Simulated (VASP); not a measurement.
# YAl2N3 (Immm) in VASP: single point with PBE

Aim: the single point of YAl2N3 with PBE.

Program: VASP 6.6.1. These are calculated values, not measurements. Logs are shortened: lines on timing, memory, paths and dates and some standing lists are left out, and cuts for length are marked.

## Step 1: The cell of the first run

It takes space group Immm (No. 71, orthorhombic). Conventional cell: a = 3.206 Å, b = 4.028 Å, c = 10.085 Å, α = 90.00°, β = 90.00°, γ = 90.00°. Within 3.4 Å of Y (site symmetry mmm) lie 8 N at 2.57 Å and 10 Al at 3.13 to 3.21 Å and 2 Y at 3.21 Å. Within 2.5 Å of Al (site symmetry mm2) lie 5 N at 1.91 to 2.02 Å. N (site symmetry mmm) has 2 Al at 1.91 Å and 4 Y at 2.57 Å within 2.6 Å. N (site symmetry mm2) has 4 Al at 1.96 to 2.02 Å and 2 Y at 2.57 Å within 2.6 Å.

The cell was generated, and may not be a known phase.

## Step 2: Single point, PBE

File INCAR:

```
SYSTEM = YAl2N3
PREC = Accurate
ENCUT = 600
EDIFF = 1E-6
ISMEAR = 0
SIGMA = 0.15
LREAL = .FALSE.
LASPH = .TRUE.
NELM = 120
ALGO = Normal
ISIF = 2
LWAVE = .FALSE.
LCHARG = .FALSE.
GGA = PE
NBANDS = 25
GGA_COMPAT = .FALSE.
```

File KPOINTS:

```
Automatic mesh
0
G
  4 4 4
  0 0 0
```

File POSCAR:

```
YAl2N3
1.0
   -1.6029653878      2.0141039160      5.0427140254
    1.6029653878     -2.0141039160      5.0427140254
    1.6029653878      2.0141039160     -5.0427140254
Y Al N
1 2 3
Direct
    0.5000000000      0.0000000000      0.5000000000
    0.8105667094      0.3105667094      0.5000000000
    0.1894332906      0.6894332906      0.5000000000
    0.0000000000      0.5000000000      0.5000000000
    0.3005476237      0.3005476237      0.0000000000
    0.6994523763      0.6994523763      0.0000000000
```

Potentials or basis: VASP PAW PBE potentials, release 64 (Y_sv, Al, N).

Started as:

```console
$ cat potpaw_PBE.64/Y_sv/POTCAR potpaw_PBE.64/Al/POTCAR potpaw_PBE.64/N/POTCAR > POTCAR
$ mpirun -np 1 vasp_std > vasp.out
```

OUTCAR:

```text
SYSTEM = YAl2N3
   PREC = Accurate
   ENCUT = 600
   EDIFF = 1E-6
   ISMEAR = 0
   LREAL = .FALSE.
   LASPH = .TRUE.
   NELM = 120
   ISIF = 2
   GGA = PE

 ion  position               nearest neighbor table
   1  0.500  0.000  0.500-   6 2.57   5 2.57   6 2.57   5 2.57   4 2.57   4 2.57   4 2.57   4 2.57
                             2 3.13   3 3.13   2 3.21   2 3.21   3 3.21   2 3.21   3 3.21   3 3.21
   2  0.811  0.311  0.500-   4 1.91   6 1.96   6 1.96   5 2.02   5 2.02   3 2.85   3 2.85   3 2.85
                             3 2.85   1 3.13   1 3.21   1 3.21   1 3.21   1 3.21
   3  0.189  0.689  0.500-   4 1.91   5 1.96   5 1.96   6 2.02   6 2.02   2 2.85   2 2.85   2 2.85
                             2 2.85   1 3.13   1 3.21   1 3.21   1 3.21   1 3.21
   4  0.000  0.500  0.500-   2 1.91   3 1.91   1 2.57   1 2.57   1 2.57   1 2.57
   5  0.301  0.301  0.000-   3 1.96   3 1.96   2 2.02   2 2.02   1 2.57   1 2.57
   6  0.699  0.699  0.000-   2 1.96   2 1.96   3 2.02   3 2.02   1 2.57   1 2.57

  LATTYP: Found a body centered orthorhombic cell.
 ALAT       =     3.2059307756
 B/A-ratio  =     1.2564862169
 C/A-ratio  =     3.1458658208

  Lattice vectors:

 A1 = (  -1.6029653878,   2.0141039160,   5.0427140254)
 A2 = (   1.6029653878,  -2.0141039160,   5.0427140254)
 A3 = (   1.6029653878,   2.0141039160,  -5.0427140254)

Analysis of symmetry for initial positions (statically):
=====================================================================
 Subroutine PRICEL returns:
 Original cell was already a primitive cell.

 Routine SETGRP: Setting up the symmetry group for a
 body centered orthorhombic supercell.

 Subroutine GETGRP returns: Found  8 space group operations
 (whereof  8 operations were pure point group operations)
 out of a pool of  8 trial point group operations.

The static configuration has the point symmetry D_2h.

Analysis of symmetry for dynamics (positions and initial velocities):
=====================================================================
 Subroutine PRICEL returns:
 Original cell was already a primitive cell.

 Routine SETGRP: Setting up the symmetry group for a
 body centered orthorhombic supercell.

 Subroutine GETGRP returns: Found  8 space group operations
 (whereof  8 operations were pure point group operations)
 out of a pool of  8 trial point group operations.

The dynamic configuration has the point symmetry D_2h.

 Subroutine INISYM returns: Found  8 space group operations
 (whereof  8 operations are pure point group operations),
[... 100 lines left out ...]
   NSW    =      0    number of steps for IOM
   IBRION =     -1    ionic relax: 0-MD 1-quasi-New 2-CG
   NFREE  =      0    steps in history (QN), initial steepest desc. (CG)
   ISIF   =      2    stress and relaxation
   ISYM   =      2    0-nonsym 1-usesym 2-fastsym
   POTIM  = 0.5000    time-step for ionic-motion
   TEBEG  =    0.0;   TEEND  =   0.0 temperature during run
   PSTRESS=    0.0 pullay stress
   NELECT =      32.0000    total number of electrons
   NUPDOWN=      -1.0000    fix difference up-down
   EMIN   =  10.00;   EMAX   =-10.00  energy-range for DOS
   EFERMI =   0.00;   METHOD = LEGACY
   ISMEAR =     0;   SIGMA  =   0.15  broadening in eV -4-tet -1-fermi 0-gaus
   EFERMI_NEDOS =   21; number of points for ismear=-14 and -15
   IALGO  =     38    algorithm
   IMIX   =      4    mixing-type and parameters
     AMIX     =   0.40;   BMIX     =  1.00
     AMIX_MAG =   1.60;   BMIX_MAG =  1.00
  volume/ion in A,a.u.               =      10.85        73.24
  Fermi-wavevector in a.u.,A,eV,Ry     =   1.291858  2.441257 22.706716  1.668897
  Thomas-Fermi vector in A             =   2.423602
   LORBIT       =      0    0 simple, 1 ext, 2 COOP (PROOUT), +10 PAW based schemes
   GGA     = PE    functional components
   LHFCALC =     F    Hartree Fock is set to
   AEXX    =    0.0000 exact exchange contribution
   IVDW    =     0    specifies the selected vdW correction
   LEPSILON=     F    determine dielectric tensor
   LRPA    =     F    only Hartree local field effects (RPA)
 non-spin polarized calculation
 Gauss-broadening in eV      SIGMA  =   0.15
  energy-cutoff  :      600.00
  volume of cell :       65.12
 maximum number of plane-waves:      2195
 NGX is ok and might be reduce to    48
   NGX = 23   NGY = 23   NGZ = 23

 number of electron      32.0000001 magnetization

 Free energy of the ion-electron system (eV)
  ---------------------------------------------------
  ext. energy  EPLUGINS =         0.00000000
  ---------------------------------------------------
  free energy    TOTEN  =       -46.66759882 eV

  energy without entropy =      -46.66533355  energy(sigma->0) =      -46.66646618

 E-fermi :   7.4104     XC(G=0): -11.5699

 val. band max:        7.3513986284   @ k =   0.0000   0.0000   0.0000
 cond. band min:       7.4694485646   @ k =   0.5000   0.5000   0.5000
 fundamental gap:      0.1180499363
 Fermi energy:         7.4104236511

 k-point     1 :       0.0000    0.0000    0.0000
  band No.  band energies     occupation
      1     -34.8560      2.00000
      2     -15.0634      2.00000
      3     -14.8070      2.00000
      4     -14.4484      2.00000
      5      -8.9932      2.00000
      6      -6.0326      2.00000
[... 493 lines left out ...]
     24      14.9614      0.00000
     25      17.0350      0.00000

------------------------ aborting loop because EDIFF is reached ----------------------------------------

  FORCE on cell =-STRESS in cart. coord.  units (eV):
  Direction    XX          YY          ZZ          XY          YZ          ZX
  --------------------------------------------------------------------------------------
  -------------------------------------------------------------------------------------
  Total       -0.1629441     -0.1065712      0.0557854      0.0000000      0.0000000      0.0000000
  in kB       -4.0088409     -2.6219230      1.3724635      0.0000000      0.0000000      0.0000000
  external PRESSURE =      -1.7527668 kB  Pullay stress =       0.0000000 kB

 VOLUME and BASIS-vectors are now :
 -----------------------------------------------------------------------------
  energy-cutoff  :      600.00
  volume of cell :       65.12
      direct lattice vectors                 reciprocal lattice vectors
    -1.602965388  2.014103916  5.042714025     0.000000000  0.248249356  0.099152956
     1.602965388 -2.014103916  5.042714025     0.311921894  0.000000000  0.099152956
     1.602965388  2.014103916 -5.042714025     0.311921894  0.248249356  0.000000000

 POSITION                                       TOTAL-FORCE (eV/Angst)
 -----------------------------------------------------------------------------------
      0.00000      2.01410      0.00000        -0.000000     -0.000000     -0.000000
      0.00000      2.01410      3.13220        -0.000000      0.000000      0.077001
      1.60297      0.00000      1.91052         0.000000     -0.000000     -0.077001
      1.60297      0.00000      0.00000        -0.000000     -0.000000     -0.000000
      0.00000      0.00000      3.03115         0.000000      0.000000     -0.033812
      0.00000      0.00000      7.05428        -0.000000     -0.000000      0.033812
 -----------------------------------------------------------------------------------
    total drift:                                0.000000      0.000000      0.000000

  FREE ENERGIE OF THE ION-ELECTRON SYSTEM (eV)
  ---------------------------------------------------
  free  energy   TOTEN  =       -46.6675988178 eV

  energy  without entropy=      -46.6653335451  energy(sigma->0) =      -46.66646618
```

stdout:

```text
POSCAR found type information on POSCAR Y AlN
 POSCAR found :  3 types and       6 ions
 scaLAPACK will be used
 LDA part: xc-table for (Slater+PW92), standard interpolation
 POSCAR, INCAR and KPOINTS ok, starting setup
 FFT: planning ... GRIDC
 FFT: planning ... GRID_SOFT
 FFT: planning ... GRID
 WAVECAR not read
 entering main loop
```

Run time: 94 s. Hardware: 1 thread of Intel Xeon (Emerald Rapids), shared host; peak memory 0.36 GiB.

Results:

```yaml
Free_energy: -46.6676 eV
Pressure: -0.2 GPa
Largest_force: 0.077 eV/Å
Band_gap_on_the_k_mesh: 0.12 eV (least direct gap 0.62 eV)
```

Forces in eV/Å, atoms in the order of the input:
```
Y    0.000  0.000  0.000
Al   0.000  0.000  0.077
Al   0.000  0.000 -0.077
N    0.000  0.000  0.000
N    0.000  0.000 -0.034
N    0.000  0.000  0.034
```

Levels at points of the mesh, in eV from the valence-band top:
```
           k point  band 12  band 13  band 14  band 15  band 16  band 17  band 18  band 19  band 20  band 21
(0.00, 0.00, 0.00)    -2.79    -1.27    -1.10    -0.55     0.00     1.53     3.63     3.77     4.17     4.67
(0.50, 0.00, 0.00)    -2.49    -2.17    -1.80    -1.58    -1.29     2.00     3.99     4.94     5.05     5.52
(0.00, 0.50, 0.00)    -3.92    -3.84    -2.23    -2.21    -1.49     3.02     4.40     4.61     6.20     6.84
(0.50, 0.50, 0.00)    -3.75    -2.40    -2.04    -0.88    -0.52     1.13     4.62     4.96     5.29     5.90
(0.50, 0.50, 0.50)    -2.50    -2.00    -1.52    -1.23    -0.50     0.12     3.20     3.43     4.76     5.22
```

Caveat: the k points lie up to 0.51 Å⁻¹ apart; semilocal functionals underestimate gaps, and a narrow one can read as zero. A k mesh can miss the band edges.
